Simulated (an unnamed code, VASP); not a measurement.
Two plane-wave programs on Cu3N

```
CELL_PARAMETERS angstrom
3.81400 0.00000 0.00000
0.00000 3.81400 0.00000
0.00000 0.00000 3.81400
ATOMIC_POSITIONS crystal
N 0.00000 0.00000 0.00000
Cu 0.50000 0.00000 0.00000
Cu 0.00000 0.50000 0.00000
Cu 0.00000 0.00000 0.50000
```

Alike in both runs: task single point; functional r2SCAN; k mesh 5 × 5 × 5; occupations fermi-dirac, width 0.1 eV; collinear spin.

```csv
,VASP,unnamed code
version,VASP 6.6.1,unnamed code
potentials or method,"VASP PAW PBE potentials, release 64 (N, Cu)","PAW, plane waves, scalar-relativistic"
plane-wave cutoff (eV),660,500
valence electrons in the cell,38,62
```

|  | VASP | unnamed code | unnamed code less VASP |
| --- | --- | --- | --- |
| pressure (GPa) | -2.1 | -2.8 | -0.65 |
| net moment per atom (μB) | 0.00 | 0.00 | 0.000 |

VASP's potentials were made for PBE, not for r2SCAN. VASP's potentials hold 38 valence electrons a cell and the unnamed code's 62, so a difference there can come from the potentials and not from the codes. The unnamed code's warnings: seeded moment not kept, stability check not made.
